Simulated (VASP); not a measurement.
# SnO2 (I4_1/amd) in VASP: a series of runs

Aim: see how the results for SnO2 move with the level of theory and the settings. Levels: LDA, PBEsol, PBE. Tasks: single point.

All numbers are computed with VASP 6.6.1; they aren't measurements. Logs are shortened: lines on timing, memory, paths and dates and some standing lists are left out, and cuts for length are marked.

## Step 1: The cell of the first run

The structure is tetragonal, space group I4_1/amd (No. 141). The conventional cell has a = 3.972 Å, b = 3.972 Å, c = 10.179 Å, α = 90.00°, β = 90.00°, γ = 90.00°. Within 2.7 Å of Sn (site symmetry -4m2) lie 6 O at 2.04 to 2.07 Å. Within 2.7 Å of O (site symmetry 2mm) lie 3 Sn at 2.04 to 2.07 Å and 2 O at 2.54 Å.

## Step 2: Single point, LDA

The input, INCAR:

```
  PREC = Accurate
  ENCUT = 520
  EDIFF = 1E-6
  ISMEAR = -1
  SIGMA = 0.02
  LREAL = F
  LASPH = T
  NELM = 60
  ALGO = Normal
  ISIF = 2
  LWAVE = F
  LCHARG = F
  GGA = CA
  NBANDS = 35
```

The input, KPOINTS:

```
Automatic mesh
0
Gamma
  8 8 8
```

The input, POSCAR:

```
SnO2
1.0
   -1.9859761164      1.9859761164      5.0895245738
    1.9859761164     -1.9859761164      5.0895245738
    1.9859761164      1.9859761164     -5.0895245738
Sn O
2 4
Direct
    0.7500000000      0.2500000000      0.5000000000
    0.0000000000      0.0000000000      0.0000000000
    0.7969769239      0.7969769239      0.0000000000
    0.9530230761      0.4530230761      0.5000000000
    0.2030230761      0.2030230761      0.0000000000
    0.5469769239      0.0469769239      0.5000000000
```

Potentials or basis: VASP PAW LDA potentials, release 64 (Sn_d, O).

Command:

```sh
$ cat potpaw_LDA.64/Sn_d/POTCAR potpaw_LDA.64/O/POTCAR > POTCAR
$ mpirun -np 1 vasp_std > vasp.out
```

OUTCAR:

```text
PREC = Accurate
   ENCUT = 520
   EDIFF = 1E-6
   ISMEAR = -1
   LREAL = F
   LASPH = T
   NELM = 60
   ISIF = 2
   GGA = CA

 ion  position               nearest neighbor table
   1  0.750  0.250  0.500-   3 2.04   5 2.04   3 2.04   5 2.04   4 2.07   6 2.07   2 3.23   2 3.23
                             2 3.23   2 3.23
   2  0.000  0.000  0.000-   6 2.04   4 2.04   6 2.04   4 2.04   3 2.07   5 2.07   1 3.23   1 3.23
                             1 3.23   1 3.23
   3  0.797  0.797  0.000-   1 2.04   1 2.04   2 2.07
   4  0.953  0.453  0.500-   2 2.04   2 2.04   1 2.07
   5  0.203  0.203  0.000-   1 2.04   1 2.04   2 2.07
   6  0.547  0.047  0.500-   2 2.04   2 2.04   1 2.07

  LATTYP: Found a body centered tetragonal cell.
 ALAT       =     3.9719522328
 C/A-ratio  =     2.5627320146

  Lattice vectors:

 A1 = (  -1.9859761164,   1.9859761164,   5.0895245738)
 A2 = (   1.9859761164,  -1.9859761164,   5.0895245738)
 A3 = (   1.9859761164,   1.9859761164,  -5.0895245738)

Analysis of symmetry for initial positions (statically):
=====================================================================
 Subroutine PRICEL returns:
 Original cell was already a primitive cell.

 Routine SETGRP: Setting up the symmetry group for a
 body centered tetragonal supercell.

 Subroutine GETGRP returns: Found 16 space group operations
 (whereof  8 operations were pure point group operations)
 out of a pool of 16 trial point group operations.

The static configuration has the point symmetry D_2d.
 The point group associated with its full space group is D_4h.

Analysis of symmetry for dynamics (positions and initial velocities):
=====================================================================
 Subroutine PRICEL returns:
 Original cell was already a primitive cell.

 Routine SETGRP: Setting up the symmetry group for a
 body centered tetragonal supercell.

 Subroutine GETGRP returns: Found 16 space group operations
 (whereof  8 operations were pure point group operations)
 out of a pool of 16 trial point group operations.

The dynamic configuration has the point symmetry D_2d.
 The point group associated with its full space group is D_4h.

 Subroutine INISYM returns: Found 16 space group operations
 (whereof  8 operations are pure point group operations),
 and found     1 'primitive' translations

----------------------------------------------------------------------------------------

                                     Primitive cell

  volume of cell :      80.2944

  direct lattice vectors                    reciprocal lattice vectors
    -1.985976116  1.985976116  5.089524574     0.000000000  0.251765364  0.098241003
     1.985976116 -1.985976116  5.089524574     0.251765364  0.000000000  0.098241003
     1.985976116  1.985976116 -5.089524574     0.251765364  0.251765364  0.000000000

  length of vectors
     5.813042461  5.813042461  5.813042461     0.270253757  0.270253757  0.356049992

  position of ions in fractional coordinates (direct lattice)
     0.750000000  0.250000000  0.500000000
     0.000000000  0.000000000  0.000000000
     0.796976924  0.796976924  0.000000000
     0.953023076  0.453023076  0.500000000
     0.203023076  0.203023076  0.000000000
     0.546976924  0.046976924  0.500000000

  ion indices of the primitive-cell ions
   primitive index   ion index
                 1           1
                 2           2
                 3           3
                 4           4
                 5           5
                 6           6

----------------------------------------------------------------------------------------

 KPOINTS: Automatic mesh

Automatic generation of k-mesh.
 Grid dimensions read from file:
 generate k-points for:    8    8    8

 Generating k-lattice:

  Cartesian coordinates                     Fractional coordinates (reciprocal lattice)
     0.000000000  0.031470671  0.012280125     0.125000000  0.000000000  0.000000000
     0.031470671  0.000000000  0.012280125     0.000000000  0.125000000  0.000000000
     0.031470671  0.031470671  0.000000000     0.000000000  0.000000000  0.125000000

  Length of vectors
     0.033781720  0.033781720  0.044506249

  Shift w.r.t. Gamma in fractional coordinates (k-lattice)
     0.000000000  0.000000000  0.000000000

 Subroutine IBZKPT returns following result:
 ===========================================

 Found     59 irreducible k-points:

 Following reciprocal coordinates:
            Coordinates               Weight
  0.000000  0.000000  0.000000      1.000000
  0.125000  0.000000  0.000000      8.000000
  0.250000  0.000000  0.000000      8.000000
  0.375000 -0.000000  0.000000      8.000000
  0.500000  0.000000  0.000000      4.000000
  0.125000  0.125000  0.000000      8.000000
[... 16 lines left out ...]
  0.250000  0.125000  0.125000     16.000000
  0.375000  0.125000  0.125000      8.000000
 [... further k-points ...]
   k-points           NKPTS =     59   k-points in BZ     NKDIM =     59   number of bands    NBANDS=     35
   number of dos      NEDOS =    301   number of ions     NIONS =      6
   total plane-waves  NPLWV = 110592
   dimension x,y,z NGX =    48 NGY =   48 NGZ =   48
   dimension x,y,z NGXF=    96 NGYF=   96 NGZF=   96
   ions per type =               2   4
   NGX,Y,Z   is equivalent  to a cutoff of  13.73, 13.73, 13.73 a.u.
   NGXF,Y,Z  is equivalent  to a cutoff of  27.45, 27.45, 27.45 a.u.
 SYSTEM =  unknown system
   PREC   = accura    normal or accurate (medium, high low for compatibility)
   ISTART =      0    job   : 0-new  1-cont  2-samecut
   ICHARG =      2    charge: 1-file 2-atom 10-const
   ISPIN  =      1    spin polarized calculation?
   LNONCOLLINEAR =      F non collinear calculations
   LSORBIT =      F    spin-orbit coupling
   LASPH  =      T    aspherical Exc in radial PAW
   ENCUT  =  520.0 eV  38.22 Ry    6.18 a.u.  10.81 10.81 10.81*2*pi/ulx,y,z
   NELM   =     60;   NELMIN=  2; NELMDL= -5     # of ELM steps
   EDIFF  = 0.1E-05   stopping-criterion for ELM
   LREAL  =      F    real-space projection
   EDIFFG = 0.1E-04   stopping-criterion for IOM
   NSW    =      0    number of steps for IOM
   IBRION =     -1    ionic relax: 0-MD 1-quasi-New 2-CG
   NFREE  =      0    steps in history (QN), initial steepest desc. (CG)
   ISIF   =      2    stress and relaxation
   ISYM   =      2    0-nonsym 1-usesym 2-fastsym
   POTIM  = 0.5000    time-step for ionic-motion
   TEBEG  =    0.0;   TEEND  =   0.0 temperature during run
   PSTRESS=    0.0 pullay stress
   NELECT =      52.0000    total number of electrons
   NUPDOWN=      -1.0000    fix difference up-down
   EMIN   =  10.00;   EMAX   =-10.00  energy-range for DOS
   EFERMI =   0.00;   METHOD = LEGACY
   ISMEAR =    -1;   SIGMA  =   0.02  broadening in eV -4-tet -1-fermi 0-gaus
   EFERMI_NEDOS =   21; number of points for ismear=-14 and -15
   IALGO  =     38    algorithm
   IMIX   =      4    mixing-type and parameters
     AMIX     =   0.40;   BMIX     =  1.00
     AMIX_MAG =   1.60;   BMIX_MAG =  1.00
  volume/ion in A,a.u.               =      13.38        90.31
  Fermi-wavevector in a.u.,A,eV,Ry     =   1.416384  2.676577 27.295222  2.006142
  Thomas-Fermi vector in A             =   2.537724
   LORBIT       =      0    0 simple, 1 ext, 2 COOP (PROOUT), +10 PAW based schemes
   GGA     = CA    functional components
   LHFCALC =     F    Hartree Fock is set to
   AEXX    =    0.0000 exact exchange contribution
   IVDW    =     0    specifies the selected vdW correction
   LEPSILON=     F    determine dielectric tensor
   LRPA    =     F    only Hartree local field effects (RPA)
 non-spin polarized calculation
  energy-cutoff  :      520.00
  volume of cell :       80.29
 maximum number of plane-waves:      2202
 NGX is ok and might be reduce to    48

 number of electron      52.0000004 magnetization

 Free energy of the ion-electron system (eV)
  ---------------------------------------------------
  ext. energy  EPLUGINS =         0.00000000
  ---------------------------------------------------
  free energy    TOTEN  =       -41.73500337 eV

  energy without entropy =      -41.73500337  energy(sigma->0) =      -41.73500337

 E-fermi :   4.3840     XC(G=0): -10.9701

 val. band max:        3.9541914469   @ k =   0.2500   0.2500   0.2500
 cond. band min:       5.7171399061   @ k =   0.0000   0.0000   0.0000
 fundamental gap:      1.7629484592
 Fermi energy:         4.3840327399

 k-point     1 :       0.0000    0.0000    0.0000
  band No.  band energies     occupation
      1     -16.3456      2.00000
      2     -16.3237      2.00000
      3     -16.1763      2.00000
      4     -15.6075      2.00000
      5     -15.4805      2.00000
      6     -15.4805      2.00000
[... 27 lines left out ...]
     34      16.1852      0.00000
     35      16.2786      0.00000

 k-point     2 :       0.1250    0.0000    0.0000
  band No.  band energies     occupation
      1     -16.3725      2.00000
      2     -16.2441      2.00000
      3     -16.1538      2.00000
      4     -15.6135      2.00000
      5     -15.4846      2.00000
      6     -15.4770      2.00000
[... 27 lines left out ...]
     34      15.6243      0.00000
     35      16.0091      0.00000

 k-point     3 :       0.2500    0.0000    0.0000
  band No.  band energies     occupation
      1     -16.3746      2.00000
      2     -16.1727      2.00000
      3     -16.0378      2.00000
      4     -15.6279      2.00000
      5     -15.4936      2.00000
      6     -15.4685      2.00000
[... 27 lines left out ...]
     34      15.3363      0.00000
     35      15.5096      0.00000

 k-point     4 :       0.3750   -0.0000    0.0000
  band No.  band energies     occupation
      1     -16.3718      2.00000
      2     -16.1329      2.00000
      3     -15.8924      2.00000
      4     -15.6405      2.00000
      5     -15.5018      2.00000
      6     -15.4567      2.00000
[... 27 lines left out ...]
     34      15.4877      0.00000
     35      15.9916      0.00000

 k-point     5 :       0.5000    0.0000    0.0000
  band No.  band energies     occupation
      1     -16.3712      2.00000
      2     -16.1168      2.00000
      3     -15.8332      2.00000
      4     -15.6445      2.00000
      5     -15.5050      2.00000
      6     -15.4473      2.00000
[... 638 lines left out ...]
 k-point    22 :       0.1250    0.1250    0.1250
  band No.  band energies     occupation
      1     -16.2676      2.00000
      2     -16.0137      2.00000
      3     -15.9996      2.00000
      4     -15.6687      2.00000
      5     -15.5105      2.00000
      6     -15.4388      2.00000
[... 27 lines left out ...]
     34      15.1250      0.00000
     35      15.7705      0.00000

 k-point    23 :       0.2500    0.1250    0.1250
  band No.  band energies     occupation
      1     -16.2323      2.00000
      2     -16.0066      2.00000
      3     -15.8526      2.00000
      4     -15.6336      2.00000
      5     -15.5317      2.00000
      6     -15.4158      2.00000
[... 27 lines left out ...]
     34      15.0996      0.00000
     35      15.9680      0.00000

 k-point    24 :       0.3750    0.1250    0.1250
  band No.  band energies     occupation
      1     -16.2207      2.00000
      2     -16.0030      2.00000
      3     -15.7905      2.00000
      4     -15.6127      2.00000
      5     -15.5427      2.00000
      6     -15.4007      2.00000
[... 27 lines left out ...]
     34      15.1523      0.00000
     35      16.7451      0.00000

 [... further k-points ...]

------------------------ aborting loop because EDIFF is reached ----------------------------------------

  FORCE on cell =-STRESS in cart. coord.  units (eV):
  Direction    XX          YY          ZZ          XY          YZ          ZX
  --------------------------------------------------------------------------------------
  -------------------------------------------------------------------------------------
  Total        0.4209705      0.4209705      0.5996882      0.0000000      0.0000000      0.0000000
  in kB        8.3999562      8.3999562     11.9660503      0.0000000      0.0000000      0.0000000
  external PRESSURE =       9.5886542 kB  Pullay stress =       0.0000000 kB

 VOLUME and BASIS-vectors are now :
 -----------------------------------------------------------------------------
  energy-cutoff  :      520.00
  volume of cell :       80.29
      direct lattice vectors                 reciprocal lattice vectors
    -1.985976116  1.985976116  5.089524574     0.000000000  0.251765364  0.098241003
     1.985976116 -1.985976116  5.089524574     0.251765364  0.000000000  0.098241003
     1.985976116  1.985976116 -5.089524574     0.251765364  0.251765364  0.000000000

 POSITION                                       TOTAL-FORCE (eV/Angst)
 -----------------------------------------------------------------------------------
     -0.00000      1.98598      2.54476         0.000000      0.000000      0.000000
      0.00000      0.00000      0.00000         0.000000      0.000000      0.000000
      0.00000      0.00000      8.11247         0.000000      0.000000     -0.037714
      0.00000      1.98598      4.61134        -0.000000     -0.000000      0.037714
      0.00000      0.00000      2.06658         0.000000      0.000000      0.037714
     -0.00000      1.98598      0.47818         0.000000      0.000000     -0.037714
 -----------------------------------------------------------------------------------
    total drift:                               -0.000000      0.000000     -0.000000

  FREE ENERGIE OF THE ION-ELECTRON SYSTEM (eV)
  ---------------------------------------------------
  free  energy   TOTEN  =       -41.7350033743 eV

  energy  without entropy=      -41.7350033742  energy(sigma->0) =      -41.73500337
```

Run time: 3 min. Hardware: 1 thread of Intel Xeon Platinum 8488C (Sapphire Rapids), shared host; peak memory 0.33 GiB.

What came out:

* Free energy: -41.7350 eV
* Pressure: 1.0 GPa
* Largest force: 0.038 eV/Å
* Band gap on the k mesh: 1.76 eV (least direct gap 2.16 eV)

Forces on the atoms (eV/Å):
```
Sn   0.000  0.000  0.000
Sn   0.000  0.000  0.000
O    0.000  0.000 -0.038
O    0.000  0.000  0.038
O    0.000  0.000  0.038
O    0.000  0.000 -0.038
```

Stress tensor (GPa, compression positive):
```
0.84 0.00 0.00
0.00 0.84 0.00
0.00 0.00 1.20
```

Levels at points of the mesh, in eV from the valence-band top:
```tsv
k point	band 24	band 25	band 26	band 27	band 28	band 29
(0.00, 0.00, 0.00)	-0.69	-0.40	-0.40	1.76	5.69	9.11
(0.50, 0.00, 0.00)	-0.78	-0.59	-0.38	5.07	6.29	7.86
(0.50, 0.50, 0.00)	-0.82	-0.05	-0.05	7.41	7.41	7.64
(0.50, 0.50, 0.50)	-1.05	-0.29	-0.29	4.40	4.40	7.44
```

Caveat: spin-orbit coupling is left out, which moves the levels of the heavy elements. A k mesh can miss the band edges.

## Step 3: Single point, PBEsol

This run uses another cell than the first one, of 13.74 Å³/atom.

The input, INCAR:

```
SYSTEM = SnO2
PREC = Accurate
ENCUT = 520
EDIFF = 1E-6
ISMEAR = -1
SIGMA = 0.02
LREAL = .FALSE.
LASPH = .TRUE.
NELM = 80
ALGO = Normal
ISIF = 2
LWAVE = .FALSE.
LCHARG = .FALSE.
GGA = PS
NBANDS = 35
```

The input, KPOINTS:

```
regular mesh
0
G
  8 8 8
  0 0 0
```

The input, POSCAR:

```
SnO2
1.0
   -2.0058304399      2.0058304399      5.1244256083
    2.0058304399     -2.0058304399      5.1244256083
    2.0058304399      2.0058304399     -5.1244256083
Sn O
2 4
Direct
    0.7500000000      0.2500000000      0.5000000000
    0.0000000000      0.0000000000      0.0000000000
    0.7970898638      0.7970898638      0.0000000000
    0.9529101362      0.4529101362      0.5000000000
    0.2029101362      0.2029101362      0.0000000000
    0.5470898638      0.0470898638      0.5000000000
```

Potentials or basis: VASP PAW PBE potentials, release 64 (Sn_d, O).

Command:

```sh
$ cat potpaw_PBE.64/Sn_d/POTCAR potpaw_PBE.64/O/POTCAR > POTCAR
$ mpirun -np 1 vasp_std > vasp.out
```

Wall time 3.1 min (1 thread of Intel Xeon Platinum 8488C (Sapphire Rapids), shared host); peak memory 0.39 GiB.

Results (log left out):

| Item | Value |
| --- | --- |
| Free energy | -39.2228 eV |
| Pressure | 0.6 GPa |
| Largest force | 0.026 eV/Å |
| Band gap on the k mesh | 1.53 eV (least direct gap 1.90 eV) |

Forces in eV/Å, atoms in the order of the input:
```
Sn   0.000  0.000  0.000
Sn   0.000  0.000  0.000
O    0.000  0.000 -0.026
O    0.000  0.000  0.026
O    0.000  0.000  0.026
O    0.000  0.000 -0.026
```

Stress tensor (GPa, compression positive):
```
0.47 0.00 0.00
0.00 0.47 0.00
0.00 0.00 0.73
```

Levels at points of the mesh, in eV from the valence-band top:
```
           k point  band 23  band 24  band 25  band 26  band 27  band 28  band 29  band 30
(0.00, 0.00, 0.00)    -0.66    -0.66    -0.37    -0.37     1.53     5.50     9.22     9.71
(0.50, 0.00, 0.00)    -0.77    -0.75    -0.56    -0.38     4.85     6.13     7.81     8.48
(0.50, 0.50, 0.00)    -0.80    -0.80    -0.05    -0.05     7.20     7.20     7.55     7.55
(0.50, 0.50, 0.50)    -1.02    -1.02    -0.27    -0.27     4.19     4.19     7.55     7.55
```

Caveat: the PAW data sets were made with another functional, which shifts forces and pressure a little; spin-orbit coupling is left out, which moves the levels of the heavy elements.

## Step 4: Single point, PBE

This run uses another cell than the first one, of 13.60 Å³/atom.

The input, INCAR:

```
  PREC = Accurate
  ENCUT = 520
  EDIFF = 1E-6
  ISMEAR = -1
  SIGMA = 0.02
  LREAL = F
  LASPH = T
  NELM = 100
  ALGO = Normal
  ISIF = 2
  LWAVE = F
  LCHARG = F
  GGA = PE
  NBANDS = 35
```

The input, KPOINTS:

```
Automatic mesh
0
Gamma
  10 10 10
```

The input, POSCAR:

```
SnO2
1.0
   -1.9996376971      1.9996376971      5.1012502017
    1.9996376971     -1.9996376971      5.1012502017
    1.9996376971      1.9996376971     -5.1012502017
Sn O
2 4
Direct
    0.7500000000      0.2500000000      0.5000000000
    0.0000000000      0.0000000000      0.0000000000
    0.7963396031      0.7963396031      0.0000000000
    0.9536603969      0.4536603969      0.5000000000
    0.2036603969      0.2036603969      0.0000000000
    0.5463396031      0.0463396031      0.5000000000
```

Command:

```sh
$ cat potpaw_PBE.64/Sn_d/POTCAR potpaw_PBE.64/O/POTCAR > POTCAR
$ mpirun -np 1 vasp_std > vasp.out
```

It took 6.6 min on 1 thread of Intel Xeon Platinum 8488C (Sapphire Rapids), shared host; peak memory 0.46 GiB.

It converged, with:

| Quantity | Value |
| --- | --- |
| Free energy | -36.8851 eV |
| Pressure | 7.4 GPa |
| Largest force | 0.120 eV/Å |
| Band gap on the k mesh | 1.70 eV (least direct gap 2.09 eV) |

Forces on the atoms (eV/Å):
```
Sn   0.000  0.000  0.000
Sn   0.000  0.000  0.000
O    0.000  0.000 -0.120
O    0.000  0.000  0.120
O    0.000  0.000  0.120
O    0.000  0.000 -0.120
```

Stress tensor (GPa, compression positive):
```
7.19 0.00 0.00
0.00 7.19 0.00
0.00 0.00 7.76
```

Levels at points of the mesh, in eV from the valence-band top:
```
           k point  band 24  band 25  band 26  band 27  band 28  band 29
(0.00, 0.00, 0.00)    -0.66    -0.39    -0.39     1.70     5.62     9.46
(0.50, 0.00, 0.00)    -0.75    -0.57    -0.38     5.03     6.30     8.00
(0.50, 0.50, 0.00)    -0.79    -0.04    -0.04     7.41     7.41     7.74
(0.50, 0.50, 0.50)    -1.01    -0.29    -0.29     4.32     4.32     7.78
```

Caveat: the cell stands under pressure; spin-orbit coupling is left out, which moves the levels of the heavy elements. A k mesh can miss the band edges.

[end of part 1 of 2]
